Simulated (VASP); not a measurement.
# Ir (Pm-3m) in VASP: a series of runs

Ir is run at these levels: PBE; tasks: electric field gradients.

Program: VASP 6.6.1. These are calculated values, not measurements. Logs are shortened: lines on timing, memory, paths and dates and some standing lists are left out, and cuts for length are marked.

**1. The cell of the first run**

The structure is cubic, space group Pm-3m (No. 221). Conventional cell: a = 2.570 Å, b = 2.570 Å, c = 2.570 Å, α = 90.00°, β = 90.00°, γ = 90.00°. Within 3.4 Å of Ir (site symmetry m-3m) lie 6 Ir at 2.57 Å.

**2. Electric field gradients, PBE**

Input file INCAR:

```
  PREC = Accurate
  ENCUT = 400
  EDIFF = 1E-8
  ISMEAR = -1
  SIGMA = 0.15
  LREAL = False
  LASPH = True
  NELM = 120
  ALGO = Normal
  ISIF = 2
  LWAVE = False
  LCHARG = False
  GGA = PE
  LEFG = True
  NBANDS = 10
  GGA_COMPAT = False
```

Input file KPOINTS:

```
regular mesh
0
Gamma
  14 14 14
```

Input file POSCAR:

```
Ir
1.0
    2.5699655024      0.0000000000      0.0000000000
    0.0000000000      2.5699655024      0.0000000000
    0.0000000000      0.0000000000      2.5699655024
Ir
1
Direct
    0.0000000000      0.0000000000      0.0000000000
```

Potentials or basis: VASP PAW PBE potentials, release 64 (Ir).

Launch:

```bash
$ cat potpaw_PBE.64/Ir/POTCAR > POTCAR
$ mpirun -np 1 vasp_std > vasp.out
```

OUTCAR:

```text
PREC = Accurate
   ENCUT = 400
   EDIFF = 1E-8
   ISMEAR = -1
   LREAL = False
   LASPH = True
   NELM = 120
   ISIF = 2
   GGA = PE

 ion  position               nearest neighbor table
   1  0.000  0.000  0.000-

  LATTYP: Found a simple cubic cell.
 ALAT       =     2.5699655024

  Lattice vectors:

 A1 = (   2.5699655024,   0.0000000000,   0.0000000000)
 A2 = (   0.0000000000,   2.5699655024,   0.0000000000)
 A3 = (   0.0000000000,   0.0000000000,   2.5699655024)

Analysis of symmetry for initial positions (statically):
=====================================================================
 Subroutine PRICEL returns:
 Original cell was already a primitive cell.

 Routine SETGRP: Setting up the symmetry group for a
 simple cubic supercell.

 Subroutine GETGRP returns: Found 48 space group operations
 (whereof 48 operations were pure point group operations)
 out of a pool of 48 trial point group operations.

The static configuration has the point symmetry O_h .

Analysis of symmetry for dynamics (positions and initial velocities):
=====================================================================
 Subroutine PRICEL returns:
 Original cell was already a primitive cell.

 Routine SETGRP: Setting up the symmetry group for a
 simple cubic supercell.

 Subroutine GETGRP returns: Found 48 space group operations
 (whereof 48 operations were pure point group operations)
 out of a pool of 48 trial point group operations.

The dynamic configuration has the point symmetry O_h .

 Subroutine INISYM returns: Found 48 space group operations
 (whereof 48 operations are pure point group operations),
 and found     1 'primitive' translations

----------------------------------------------------------------------------------------

                                     Primitive cell

  volume of cell :      16.9739

  direct lattice vectors                    reciprocal lattice vectors
     2.569965502  0.000000000  0.000000000     0.389110281  0.000000000  0.000000000
     0.000000000  2.569965502  0.000000000     0.000000000  0.389110281  0.000000000
     0.000000000  0.000000000  2.569965502     0.000000000  0.000000000  0.389110281

  length of vectors
     2.569965502  2.569965502  2.569965502     0.389110281  0.389110281  0.389110281

  position of ions in fractional coordinates (direct lattice)
     0.000000000  0.000000000  0.000000000

  ion indices of the primitive-cell ions
   primitive index   ion index
                 1           1

----------------------------------------------------------------------------------------

 KPOINTS: regular mesh

Automatic generation of k-mesh.
 Grid dimensions read from file:
 generate k-points for:   14   14   14

 Generating k-lattice:

  Cartesian coordinates                     Fractional coordinates (reciprocal lattice)
     0.027793592  0.000000000  0.000000000     0.071428571  0.000000000  0.000000000
     0.000000000  0.027793592  0.000000000     0.000000000  0.071428571  0.000000000
     0.000000000  0.000000000  0.027793592     0.000000000  0.000000000  0.071428571

  Length of vectors
     0.027793592  0.027793592  0.027793592

  Shift w.r.t. Gamma in fractional coordinates (k-lattice)
     0.000000000  0.000000000  0.000000000

 Subroutine IBZKPT returns following result:
 ===========================================

 Found    120 irreducible k-points:

 Following reciprocal coordinates:
            Coordinates               Weight
  0.000000  0.000000  0.000000      1.000000
  0.071429  0.000000  0.000000      6.000000
  0.142857  0.000000  0.000000      6.000000
  0.214286  0.000000  0.000000      6.000000
  0.285714  0.000000  0.000000      6.000000
  0.357143  0.000000  0.000000      6.000000
[... 16 lines left out ...]
  0.285714  0.214286  0.000000     24.000000
  0.357143  0.214286  0.000000     24.000000
 [... further k-points ...]
   k-points           NKPTS =    120   k-points in BZ     NKDIM =    120   number of bands    NBANDS=     10
   number of dos      NEDOS =    301   number of ions     NIONS =      1
   total plane-waves  NPLWV =   5832
   dimension x,y,z NGX =    18 NGY =   18 NGZ =   18
   dimension x,y,z NGXF=    36 NGYF=   36 NGZF=   36
   ions per type =               1
   NGX,Y,Z   is equivalent  to a cutoff of  11.64, 11.64, 11.64 a.u.
   NGXF,Y,Z  is equivalent  to a cutoff of  23.29, 23.29, 23.29 a.u.
 SYSTEM =  unknown system
   PREC   = accura    normal or accurate (medium, high low for compatibility)
   ISTART =      0    job   : 0-new  1-cont  2-samecut
   ICHARG =      2    charge: 1-file 2-atom 10-const
   ISPIN  =      1    spin polarized calculation?
   LNONCOLLINEAR =      F non collinear calculations
   LSORBIT =      F    spin-orbit coupling
   LASPH  =      T    aspherical Exc in radial PAW
   ENCUT  =  400.0 eV  29.40 Ry    5.42 a.u.   4.19  4.19  4.19*2*pi/ulx,y,z
   NELM   =    120;   NELMIN=  2; NELMDL= -5     # of ELM steps
   EDIFF  = 0.1E-07   stopping-criterion for ELM
   LREAL  =      F    real-space projection
   EDIFFG = 0.1E-06   stopping-criterion for IOM
   NSW    =      0    number of steps for IOM
   IBRION =     -1    ionic relax: 0-MD 1-quasi-New 2-CG
   NFREE  =      0    steps in history (QN), initial steepest desc. (CG)
   ISIF   =      2    stress and relaxation
   ISYM   =      2    0-nonsym 1-usesym 2-fastsym
   POTIM  = 0.5000    time-step for ionic-motion
   TEBEG  =    0.0;   TEEND  =   0.0 temperature during run
   PSTRESS=    0.0 pullay stress
   NELECT =       9.0000    total number of electrons
   NUPDOWN=      -1.0000    fix difference up-down
   EMIN   =  10.00;   EMAX   =-10.00  energy-range for DOS
   EFERMI =   0.00;   METHOD = LEGACY
   ISMEAR =    -1;   SIGMA  =   0.15  broadening in eV -4-tet -1-fermi 0-gaus
   EFERMI_NEDOS =   21; number of points for ismear=-14 and -15
   IALGO  =     38    algorithm
   IMIX   =      4    mixing-type and parameters
     AMIX     =   0.40;   BMIX     =  1.00
     AMIX_MAG =   1.60;   BMIX_MAG =  1.00
  volume/ion in A,a.u.               =      16.97       114.55
  Fermi-wavevector in a.u.,A,eV,Ry     =   1.325038  2.503959 23.888103  1.755726
  Thomas-Fermi vector in A             =   2.454529
   LORBIT       =      0    0 simple, 1 ext, 2 COOP (PROOUT), +10 PAW based schemes
   GGA     = PE    functional components
   LHFCALC =     F    Hartree Fock is set to
   AEXX    =    0.0000 exact exchange contribution
   IVDW    =     0    specifies the selected vdW correction
   LEPSILON=     F    determine dielectric tensor
   LRPA    =     F    only Hartree local field effects (RPA)
 non-spin polarized calculation
  energy-cutoff  :      400.00
  volume of cell :       16.97
 maximum number of plane-waves:       320
 NGX is ok and might be reduce to    18
   NGX =  9   NGY =  9   NGZ =  9

 number of electron       9.0000000 magnetization

 Free energy of the ion-electron system (eV)
  ---------------------------------------------------
  ext. energy  EPLUGINS =         0.00000000
  ---------------------------------------------------
  free energy    TOTEN  =        -7.92179550 eV

  energy without entropy =       -7.81323962  energy(sigma->0) =       -7.86751756

 E-fermi :   7.4588     XC(G=0): -12.7535

 val. band max:        7.4436485122   @ k =   0.5000   0.0714   0.0000
 cond. band min:       7.4998950986   @ k =   0.2143   0.0000   0.0000
 fundamental gap:      0.0562465864
 Fermi energy:         7.4587822892

 k-point     1 :       0.0000    0.0000    0.0000
  band No.  band energies     occupation
      1      -1.6531      2.00000
      2       1.5051      2.00000
      3       1.5051      2.00000
      4       8.7211      0.00044
      5       8.7211      0.00044
      6       8.7211      0.00044
      7      23.0291      0.00000
      8      23.0291      0.00000
      9      23.0291      0.00000
     10      28.9556      0.00000

 k-point     2 :       0.0714    0.0000    0.0000
  band No.  band energies     occupation
      1      -1.4957      2.00000
      2       1.5379      2.00000
      3       1.6573      2.00000
      4       8.5485      0.00140
      5       8.5485      0.00140
      6       8.7343      0.00041
      7      22.0082      0.00000
      8      23.3250      0.00000
      9      23.3250      0.00000
     10      29.6160      0.00000
[... 274 lines left out ...]
 k-point    24 :       0.3571    0.2143    0.0000
  band No.  band energies     occupation
      1       1.6378      2.00000
      2       3.0403      2.00000
      3       4.3445      2.00000
      4       6.5968      1.99363
      5       7.1859      1.72097
      6       7.8363      0.14935
      7      15.7869      0.00000
      8      21.9287      0.00000
      9      25.9356      0.00000
     10      29.8236      0.00000

 [... further k-points ...]
[... 5 lines left out ...]
  --------------------------------------------------------------------------------------
  -------------------------------------------------------------------------------------
  Total        0.1012385      0.1012385      0.1012385      0.0000000      0.0000000     -0.0000000
  in kB        9.5559616      9.5559616      9.5559616      0.0000000      0.0000000     -0.0000000
  external PRESSURE =       9.5559616 kB  Pullay stress =       0.0000000 kB

 VOLUME and BASIS-vectors are now :
 -----------------------------------------------------------------------------
  energy-cutoff  :      400.00
  volume of cell :       16.97
      direct lattice vectors                 reciprocal lattice vectors
     2.569965502  0.000000000  0.000000000     0.389110281  0.000000000  0.000000000
     0.000000000  2.569965502  0.000000000     0.000000000  0.389110281  0.000000000
     0.000000000  0.000000000  2.569965502     0.000000000  0.000000000  0.389110281

 POSITION                                       TOTAL-FORCE (eV/Angst)
 -----------------------------------------------------------------------------------
      0.00000      0.00000      0.00000         0.000000      0.000000      0.000000
 -----------------------------------------------------------------------------------
    total drift:                               -0.000000      0.000000      0.000000

  FREE ENERGIE OF THE ION-ELECTRON SYSTEM (eV)
  ---------------------------------------------------
  free  energy   TOTEN  =        -7.9217955039 eV

  energy  without entropy=       -7.8132396154  energy(sigma->0) =       -7.86751756

 Electric field gradients (V/A^2)
---------------------------------------------------------------------
 ion       V_xx      V_yy      V_zz      V_xy      V_xz      V_yz
---------------------------------------------------------------------
   1       0.000     0.000    -0.000     0.000     0.000     0.000
---------------------------------------------------------------------

 Electric field gradients after diagonalization (V/A^2)
 (convention: |V_zz| > |V_xx| > |V_yy|)
----------------------------------------------------------------------
 ion       V_xx      V_yy      V_zz     asymmetry (V_yy - V_xx)/ V_zz
----------------------------------------------------------------------
   1       0.000    -0.000     0.000      -1.142
----------------------------------------------------------------------

           NMR quadrupolar parameters

 Cq : quadrupolar parameter    Cq=e*Q*V_zz/h
 eta: asymmetry parameters     (V_yy - V_xx)/ V_zz
 Q  : nuclear electric quadrupole moment in mb (millibarn)
----------------------------------------------------------------------
 ion       Cq(MHz)       eta       Q (mb)
----------------------------------------------------------------------
   1       0.000      -1.142       1.000
----------------------------------------------------------------------
```

Wall time 5.3 s (1 thread of Intel Xeon 6975P-C (Granite Rapids), shared host); peak memory 0.12 GiB.

Results:

```yaml
Free_energy: -7.9218 eV
Pressure: 1.0 GPa
```

Caveat: without QUAD_EFG the Cq values of the log hold for a quadrupole moment of 1 mb, not for the nuclei; spin-orbit coupling is left out, which moves the levels of the heavy elements.

**3. Electric field gradients, PBE (volume scaled by 1.06)**

Input file INCAR:

```
ALGO = Normal
EDIFF = 1E-8
ENCUT = 400
GGA = PE
GGA_COMPAT = F
ISIF = 2
ISMEAR = -1
LASPH = T
LCHARG = F
LEFG = T
LREAL = F
LWAVE = F
NBANDS = 10
NELM = 120
PREC = Accurate
SIGMA = 0.05
```

Input file KPOINTS:

```
k-points
0
Gamma
  14 14 14
```

Input file POSCAR:

```
Ir
1.0
    2.6203697794      0.0000000000      0.0000000000
    0.0000000000      2.6203697794      0.0000000000
    0.0000000000      0.0000000000      2.6203697794
Ir
1
Direct
    0.0000000000      0.0000000000      0.0000000000
```

Potentials or basis: VASP PAW PBE potentials, release 64 (Ir).

Launch:

```bash
$ cat potpaw_PBE.64/Ir/POTCAR > POTCAR
$ mpirun -np 1 vasp_std > vasp.out
```

OUTCAR:

```text
EDIFF = 1E-8
   ENCUT = 400
   GGA = PE
   ISIF = 2
   ISMEAR = -1
   LASPH = T
   LREAL = F
   NELM = 120
   PREC = Accurate

 ion  position               nearest neighbor table
   1  0.000  0.000  0.000-

  LATTYP: Found a simple cubic cell.
 ALAT       =     2.6203697794

  Lattice vectors:

 A1 = (   2.6203697794,   0.0000000000,   0.0000000000)
 A2 = (   0.0000000000,   2.6203697794,   0.0000000000)
 A3 = (   0.0000000000,   0.0000000000,   2.6203697794)

Analysis of symmetry for initial positions (statically):
=====================================================================
 Subroutine PRICEL returns:
 Original cell was already a primitive cell.

 Routine SETGRP: Setting up the symmetry group for a
 simple cubic supercell.

 Subroutine GETGRP returns: Found 48 space group operations
 (whereof 48 operations were pure point group operations)
 out of a pool of 48 trial point group operations.

The static configuration has the point symmetry O_h .

Analysis of symmetry for dynamics (positions and initial velocities):
=====================================================================
 Subroutine PRICEL returns:
 Original cell was already a primitive cell.

 Routine SETGRP: Setting up the symmetry group for a
 simple cubic supercell.

 Subroutine GETGRP returns: Found 48 space group operations
 (whereof 48 operations were pure point group operations)
 out of a pool of 48 trial point group operations.

The dynamic configuration has the point symmetry O_h .

 Subroutine INISYM returns: Found 48 space group operations
 (whereof 48 operations are pure point group operations),
 and found     1 'primitive' translations

[... 148 lines left out ...]
  band No.  band energies     occupation
      1      -1.9525      2.00000
      2       1.1721      2.00000
      3       1.1721      2.00000
      4       7.7859      0.00000
      5       7.7859      0.00000
      6       7.7859      0.00000
      7      21.8384      0.00000
      8      21.8384      0.00000
      9      21.8384      0.00000
     10      27.4718      0.00000
[... 287 lines left out ...]
 k-point    24 :       0.3571    0.2143    0.0000
  band No.  band energies     occupation
      1       1.2203      2.00000
      2       2.6011      2.00000
      3       3.7858      2.00000
      4       5.8688      2.00000
      5       6.4171      1.97937
      6       6.9900      0.00202
      7      14.6114      0.00000
      8      20.6490      0.00000
      9      24.8055      0.00000
     10      28.2949      0.00000

 [... further k-points ...]
[... 5 lines left out ...]
  --------------------------------------------------------------------------------------
  -------------------------------------------------------------------------------------
  Total       -1.3668381     -1.3668381     -1.3668381      0.0000000     -0.0000000      0.0000000
  in kB     -121.7138220   -121.7138220   -121.7138220      0.0000000     -0.0000000      0.0000000
  external PRESSURE =    -121.7138220 kB  Pullay stress =       0.0000000 kB

 VOLUME and BASIS-vectors are now :
 -----------------------------------------------------------------------------
  energy-cutoff  :      400.00
  volume of cell :       17.99
      direct lattice vectors                 reciprocal lattice vectors
     2.620369779  0.000000000  0.000000000     0.381625528  0.000000000  0.000000000
     0.000000000  2.620369779  0.000000000     0.000000000  0.381625528  0.000000000
     0.000000000  0.000000000  2.620369779     0.000000000  0.000000000  0.381625528

 POSITION                                       TOTAL-FORCE (eV/Angst)
 -----------------------------------------------------------------------------------
      0.00000      0.00000      0.00000         0.000000      0.000000      0.000000
 -----------------------------------------------------------------------------------
    total drift:                               -0.000000      0.000000      0.000000

  FREE ENERGIE OF THE ION-ELECTRON SYSTEM (eV)
  ---------------------------------------------------
  free  energy   TOTEN  =        -7.8341425824 eV

  energy  without entropy=       -7.8224888941  energy(sigma->0) =       -7.82831574

 Electric field gradients (V/A^2)
---------------------------------------------------------------------
 ion       V_xx      V_yy      V_zz      V_xy      V_xz      V_yz
---------------------------------------------------------------------
   1      -0.000    -0.000     0.000    -0.000     0.000    -0.000
---------------------------------------------------------------------

 Electric field gradients after diagonalization (V/A^2)
 (convention: |V_zz| > |V_xx| > |V_yy|)
----------------------------------------------------------------------
 ion       V_xx      V_yy      V_zz     asymmetry (V_yy - V_xx)/ V_zz
----------------------------------------------------------------------
   1      -0.000     0.000    -0.000      -0.272
----------------------------------------------------------------------

           NMR quadrupolar parameters

 Cq : quadrupolar parameter    Cq=e*Q*V_zz/h
 eta: asymmetry parameters     (V_yy - V_xx)/ V_zz
 Q  : nuclear electric quadrupole moment in mb (millibarn)
----------------------------------------------------------------------
 ion       Cq(MHz)       eta       Q (mb)
----------------------------------------------------------------------
   1      -0.000      -0.272       1.000
----------------------------------------------------------------------
```

stdout:

```text
POSCAR found type information on POSCAR Ir
 POSCAR found :  1 types and       1 ions
 scaLAPACK will be used
 LDA part: xc-table for (Slater+PW92), standard interpolation
 POSCAR, INCAR and KPOINTS ok, starting setup
 FFT: planning ... GRIDC
 FFT: planning ... GRID_SOFT
 FFT: planning ... GRID
 WAVECAR not read
 entering main loop
ion   1
```

It took 5.4 s on 1 thread of Intel Xeon 6975P-C (Granite Rapids), shared host; peak memory 0.13 GiB.

Results:

```yaml
Free_energy: -7.8341 eV
Pressure: -12.2 GPa
```

Levels at points of the mesh, in eV from the Fermi level:
```
           k point  band 1  band 2  band 3  band 4  band 5  band 6  band 7  band 8
(0.00, 0.00, 0.00)   -8.60   -5.47   -5.47    1.14    1.14    1.14   15.19   15.19
(0.50, 0.00, 0.00)   -5.77   -4.82   -1.33   -1.33   -0.68    1.38    5.38   16.28
(0.50, 0.50, 0.00)   -5.81   -4.36   -0.86   -0.86    3.00    4.43    4.43   10.41
(0.50, 0.50, 0.50)   -4.68   -4.68   -4.68    3.16    3.16    9.49   10.23   10.23
```

Caveat: without QUAD_EFG the Cq values of the log hold for a quadrupole moment of 1 mb, not for the nuclei; spin-orbit coupling is left out, which moves the levels of the heavy elements.
